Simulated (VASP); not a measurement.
# LiTe36Mo18 (a cell with a defect) in VASP: a series of runs, part 2 of 2

VASP 6.6.1.

### Step 3. Single point, PBE

INCAR reads:

```
ALGO = Normal ; EDIFF = 1E-7
ENCUT = 520 ; GGA = PE
ISIF = 2 ; ISMEAR = -1
LASPH = T ; LCHARG = F
LREAL = Auto ; LWAVE = F
NBANDS = 268 ; NELECT = 470.0
NELM = 100 ; PREC = Accurate
SIGMA = 0.01
```

KPOINTS reads:

```
k-points
0
Gamma
  1 1 1
```

POSCAR reads:

```
LiTe36Mo18
1.0
   10.4191193500      0.0000000000      0.0000000000
   -5.2095596700      9.0232220400      0.0000000000
    0.0000000000      0.0000000000     13.7729284500
Te Mo Li
36 18 1
Direct
    0.1138995162      0.2229972831      0.6142340774
    0.2213238004      0.1106293290      0.1205032761
    0.2204973650      0.1082950187      0.3845695575
    0.1166535972      0.2270041667      0.8792326951
    0.1134294186      0.5588450531      0.6140692614
    0.2076251364      0.4400281831      0.1288039073
    0.2191059310      0.4420237009      0.3830154944
    0.1150113059      0.5568561848      0.8794709160
    0.1143013191      0.8907253933      0.6199174730
    0.2198401196      0.7761716346      0.1208170075
    0.2216709621      0.7788649076      0.3833316944
    0.1145427964      0.8909897113      0.8763707765
    0.4469492950      0.2227506972      0.6141197227
    0.5535734315      0.1075919440      0.1204499106
    0.5547038153      0.1070899060      0.3828568499
    0.4484286569      0.2268400346      0.8793225089
    0.4496186269      0.5605973097      0.6171603251
    0.5632214188      0.4403750658      0.1280747233
    0.5547511654      0.4421501524      0.3825850123
    0.4530668078      0.5663269703      0.8611742262
    0.4465881340      0.8938638509      0.6138492646
    0.5527693642      0.7734465548      0.1196139228
    0.5526999158      0.7731734816      0.3826907995
    0.4487425973      0.8923459895      0.8799027777
    0.7810749588      0.2241414421      0.6199663369
    0.8862076519      0.1073793813      0.1207719191
    0.8842804040      0.1067121030      0.3828294773
    0.7812510249      0.2245883999      0.8766519077
    0.7837890848      0.5589508911      0.6140762316
    0.8875290106      0.4432800149      0.1204059112
    0.8857251810      0.4401647197      0.3856306245
    0.7802486090      0.5567492385      0.8794951665
    0.7854053809      0.8941000193      0.6138997985
    0.8886394605      0.7762413436      0.1204528148
    0.8893425474      0.7784385632      0.3833216748
    0.7817353841      0.8926083127      0.8799779251
    0.1071857600      0.2161315538      0.2538056458
    0.2285464003      0.1190348631      0.7475049360
    0.1053352474      0.5557464925      0.2545596612
    0.2179243530      0.4437294109      0.7440408942
    0.1105899513      0.8895402290      0.2514105125
    0.2288050540      0.7771369217      0.7477792423
    0.4412605627      0.2158847462      0.2533915727
    0.5533682581      0.1113748499      0.7480420041
    0.4417156428      0.5525900812      0.2517427585
    0.5642908301      0.4433327676      0.7439584136
    0.4433469194      0.8849869774      0.2512865737
    0.5663453405      0.7945064377      0.7439154307
    0.7764082557      0.2212444724      0.2513831399
    0.8960653435      0.1115909589      0.7481175871
    0.7824155083      0.5562179427      0.2540596949
    0.8952017999      0.4520545967      0.7475967829
    0.7738257609      0.8840470693      0.2512899862
    0.8863168461      0.7772140560      0.7478565679
    0.3822380382      0.4374365368      0.0131705469
```

Potentials or basis: VASP PAW PBE potentials, release 64 (Te, Mo_sv, Li_sv).

Run with:

```sh
cat potpaw_PBE.64/Te/POTCAR potpaw_PBE.64/Mo_sv/POTCAR potpaw_PBE.64/Li_sv/POTCAR > POTCAR
mpirun -np 1 vasp_gam > vasp.out
```

It took 23 min on 1 thread of Intel Xeon Platinum 8375C at 2.90GHz (Ice Lake), shared host; peak memory 1.3 GiB.

The run converged. Its results:

| Quantity | Value |
| --- | --- |
| Free energy | -334.4472 eV |
| Largest force | 0.502 eV/Å |

Forces on the atoms (eV/Å):
```
Te  -0.002  0.013 -0.013
Te   0.003  0.013 -0.003
Te  -0.001  0.009  0.022
Te   0.003  0.011  0.003
Te   0.000  0.005 -0.008
Te  -0.018  0.028  0.019
Te   0.000  0.007  0.026
Te  -0.005  0.004  0.009
Te  -0.002  0.006 -0.018
Te   0.001  0.004  0.002
Te   0.002  0.015  0.001
Te  -0.006  0.006  0.020
Te  -0.002  0.012 -0.014
Te   0.006  0.006 -0.015
Te   0.002 -0.001  0.020
Te  -0.009  0.010 -0.002
Te  -0.007  0.024 -0.009
Te   0.025  0.020  0.041
Te   0.009  0.003  0.003
Te  -0.016  0.050  0.021
Te  -0.002  0.011 -0.012
Te   0.001 -0.038 -0.037
Te   0.000  0.001  0.018
Te  -0.007  0.015  0.011
Te  -0.002  0.004 -0.011
Te  -0.001  0.008  0.003
Te   0.001 -0.001 -0.007
Te  -0.002  0.007  0.014
Te  -0.004  0.006 -0.011
Te   0.007  0.008 -0.010
Te   0.000  0.004  0.030
Te  -0.006  0.007  0.009
Te  -0.001  0.011 -0.011
Te   0.005  0.008 -0.015
Te   0.000  0.012  0.017
Te  -0.002  0.011  0.009
Mo  -0.020 -0.008 -0.002
Mo  -0.002  0.002  0.003
Mo  -0.017  0.037  0.003
Mo   0.007  0.018  0.005
Mo   0.025  0.007  0.002
Mo  -0.005  0.009  0.002
Mo   0.004  0.032  0.007
Mo  -0.004  0.015  0.005
Mo   0.030 -0.004  0.018
Mo  -0.012  0.017  0.005
Mo  -0.004 -0.020 -0.007
Mo  -0.003  0.010  0.004
Mo   0.026  0.002  0.003
Mo  -0.003  0.012  0.003
Mo  -0.010 -0.010  0.004
Mo  -0.005  0.004  0.002
Mo  -0.016  0.023 -0.009
Mo   0.000  0.008  0.002
Li   0.042 -0.476 -0.154
```

Levels at points of the mesh, in eV from the Fermi level:
```
           k point  band 231  band 232  band 233  band 234  band 235  band 236  band 237  band 238  band 239  band 240
(0.00, 0.00, 0.00)     -0.61     -0.60     -0.32     -0.30     -0.30      0.67      0.70      0.72      0.73      0.73
```

Caveat: the k points lie up to 0.70 Å⁻¹ apart; the cell carries a net charge on a neutralising background, which shifts energy and pressure; the cell is charged against a uniform background, so pressure and absolute levels hang on convention; spin-orbit coupling is left out, which moves the levels of the heavy elements.

### Step 4. Single point, PBE

INCAR reads:

```
ALGO = Normal ; EDIFF = 1E-6
ENCUT = 520 ; GGA = PE
ISIF = 2 ; ISMEAR = -1
LASPH = True ; LCHARG = False
LREAL = Auto ; LWAVE = False
NBANDS = 268 ; NELECT = 470.0
NELM = 80 ; PREC = Accurate
SIGMA = 0.01
```

KPOINTS is that of step 3.

POSCAR reads:

```
LiTe36Mo18
1.0
   10.4191193500      0.0000000000      0.0000000000
   -5.2095596700      9.0232220400      0.0000000000
    0.0000000000      0.0000000000     13.7729284500
Te Mo Li
36 18 1
Direct
    0.1058169745      0.2166401305      0.6133106718
    0.2269576470      0.1118539470      0.1206218420
    0.2238847183      0.1112805377      0.3833732978
    0.1072064103      0.2204630443      0.8801383122
    0.1057716116      0.5555051153      0.6132961505
    0.2310398709      0.4484670755      0.1190419311
    0.2316169295      0.4487614271      0.3821959882
    0.1071810472      0.5530308329      0.8801179099
    0.1088236919      0.8875588969      0.6207263060
    0.2269393288      0.7809828871      0.1207449096
    0.2239315199      0.7785712209      0.3832335308
    0.1084076549      0.8873472208      0.8753957478
    0.4404519674      0.2179889835      0.6133789942
    0.5593647352      0.1126048983      0.1205287609
    0.5628892570      0.1143183660      0.3860422291
    0.4430324062      0.2222434504      0.8796875003
    0.4392454615      0.5528499662      0.6174386247
    0.5658760405      0.4363372621      0.1290965829
    0.5614042743      0.4457615010      0.3827734254
    0.4348853770      0.5507520460      0.8582402822
    0.4404410298      0.8888378192      0.6133374635
    0.5658657357      0.7952592730      0.1285576997
    0.5613760021      0.7814515667      0.3827851150
    0.4429982204      0.8871767717      0.8796537384
    0.7754812929      0.2208996954      0.6206743926
    0.8960684540      0.1149298993      0.1207540579
    0.8970314535      0.1172325135      0.3827817025
    0.7749680550      0.2205938179      0.8756121143
    0.7771406730      0.5550844230      0.6133049359
    0.8960561728      0.4470969441      0.1206534257
    0.8970837344      0.4456746140      0.3829455021
    0.7724215257      0.5533051251      0.8794751272
    0.7772175565      0.8884335290      0.6133359387
    0.8923725224      0.7791114935      0.1206431883
    0.8950105464      0.7805290581      0.3851528757
    0.7724492836      0.8853871671      0.8795250802
    0.1195153376      0.2275648312      0.2509024143
    0.2233486265      0.1173997487      0.7477340812
    0.1192164176      0.5575805380      0.2509242688
    0.2035104517      0.4349276769      0.7435174035
    0.1132907890      0.8897606603      0.2515534741
    0.2233402282      0.7722530787      0.7477039496
    0.4467657649      0.2175544380      0.2546713295
    0.5457781470      0.1060653274      0.7474494649
    0.4525454424      0.5593484210      0.2512278353
    0.5574686242      0.4368690012      0.7433334920
    0.4470830302      0.8949511565      0.2546445379
    0.5575396857      0.7870493454      0.7433340729
    0.7817049430      0.2239707713      0.2514426770
    0.8890752439      0.1050680118      0.7478146741
    0.7885261633      0.5598473558      0.2541358588
    0.8890207283      0.4502946932      0.7478151097
    0.7881020918      0.8942215945      0.2540358801
    0.8785768115      0.7724352752      0.7473179025
    0.5263354806      0.5953148417      0.0203162313
```

Run with:

```sh
cat potpaw_PBE.64/Te/POTCAR potpaw_PBE.64/Mo_sv/POTCAR potpaw_PBE.64/Li_sv/POTCAR > POTCAR
mpirun -np 1 vasp_gam > vasp.out
```

It took 18 min on 1 thread of AMD EPYC 7R13 (Zen 3), shared host; peak memory 1.3 GiB.

It converged, with:

| Quantity | Value |
| --- | --- |
| Free energy | -334.3610 eV |
| Largest force | 0.024 eV/Å |

Forces on the atoms (eV/Å):
```
Te  -0.001 -0.004 -0.010
Te  -0.001  0.003 -0.013
Te   0.004  0.009  0.007
Te  -0.002  0.005  0.007
Te  -0.002 -0.006 -0.012
Te   0.000  0.002  0.001
Te  -0.004 -0.001  0.012
Te   0.000  0.001  0.008
Te   0.003  0.003 -0.016
Te   0.000  0.002 -0.011
Te  -0.001  0.000  0.007
Te  -0.003 -0.001  0.014
Te   0.002  0.002 -0.014
Te   0.002  0.000 -0.012
Te   0.000 -0.005  0.013
Te   0.001 -0.006  0.004
Te   0.000 -0.005 -0.011
Te   0.009 -0.002 -0.011
Te   0.001 -0.002  0.005
Te   0.010  0.000 -0.005
Te   0.001 -0.002 -0.012
Te   0.001  0.000  0.003
Te  -0.001  0.001  0.022
Te  -0.001 -0.001  0.009
Te  -0.002  0.000 -0.011
Te  -0.003  0.000 -0.011
Te   0.001  0.001  0.015
Te   0.002  0.002  0.015
Te  -0.004 -0.001 -0.005
Te   0.002 -0.005 -0.014
Te  -0.002  0.001  0.014
Te   0.001 -0.001  0.015
Te  -0.006 -0.005 -0.011
Te   0.006  0.001 -0.008
Te   0.002 -0.003  0.009
Te   0.006  0.005  0.008
Mo  -0.003  0.006  0.004
Mo   0.001  0.000  0.002
Mo   0.010 -0.001  0.001
Mo  -0.011 -0.005 -0.005
Mo  -0.004 -0.006 -0.004
Mo   0.000  0.001  0.004
Mo   0.003 -0.003  0.016
Mo  -0.001  0.001 -0.001
Mo  -0.003 -0.004 -0.011
Mo  -0.006  0.006 -0.004
Mo  -0.001  0.005 -0.007
Mo  -0.002 -0.003 -0.005
Mo  -0.003 -0.007 -0.007
Mo   0.000  0.002  0.004
Mo  -0.007  0.004  0.003
Mo   0.005 -0.004 -0.001
Mo   0.002  0.000 -0.004
Mo  -0.001 -0.001  0.002
Li   0.001  0.020  0.013
```

Levels at points of the mesh, in eV from the Fermi level:
| k point | band 231 | band 232 | band 233 | band 234 | band 235 | band 236 | band 237 | band 238 | band 239 | band 240 |
| --- | --- | --- | --- | --- | --- | --- | --- | --- | --- | --- |
| (0.00, 0.00, 0.00) | -0.66 | -0.65 | -0.37 | -0.36 | -0.34 | 0.62 | 0.64 | 0.65 | 0.66 | 0.68 |

Caveat: the k points lie up to 0.70 Å⁻¹ apart; the cell carries a net charge on a neutralising background, which shifts energy and pressure; the cell is charged against a uniform background, so pressure and absolute levels hang on convention; spin-orbit coupling is left out, which moves the levels of the heavy elements.
